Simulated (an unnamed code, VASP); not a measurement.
**Two plane-wave programs on Ta2N**

```
Ta N
1.0
     5.46394    0.00000    0.00000
    -2.73197    4.73191    0.00000
     0.00000    0.00000    4.68752
Ta N
6 3
Direct
  0.62003 0.62003 0.75285
  0.00000 0.37997 0.75285
  0.37997 0.00000 0.75285
  0.37997 0.37997 0.24715
  0.00000 0.62003 0.24715
  0.62003 0.00000 0.24715
  0.66667 0.33333 0.50000
  0.33333 0.66667 0.50000
  0.00000 0.00000 0.00000
```

Alike in both runs: task single point; functional PBE; k mesh 9 × 9 × 8; occupations gaussian, width 0.15 eV; no spin polarisation.

|  | VASP | unnamed code |
| --- | --- | --- |
| version | VASP 6.6.1 | unnamed code |
| potentials or method | VASP PAW PBE potentials, release 64 (Ta_pv, N) | scalar-relativistic, plane waves, PAW |
| plane-wave cutoff (eV) | 520 | 520 |
| valence electrons in the cell | 81 | 93 |

```tsv
	VASP	unnamed code	unnamed code less VASP
gap on the k mesh at the Fermi level (eV)	none	none	-
pressure (GPa)	17.7	17.1	-0.58
traceless stress, the component that is largest in VASP (GPa)	14.34	14.39	+0.049
rms of the force components (eV/Å)	2.713	2.703	-0.0106
```

Atom by atom the forces differ by 0.021 eV/Å (rms over components). A gap of «none» marks a metal or a gap that the smearing closes. VASP's potentials hold 81 valence electrons a cell and the unnamed code's 93, so a difference there can come from the potentials and not from the codes.

Spin-orbit coupling is off throughout.

Cost of the runs:

- unnamed code: 10 s of wall time on 4 threads of an AMD EPYC 7B13 (Zen 3), started by `dft run input.yaml --threads 4 --pin off --max-ram 8192MiB --backend cpu --events-out ev --progress --plain --runs-dir out`.

Each run was timed once on a shared host, so it is rough. A time includes anything else that the run computed. The unnamed code was a development build.
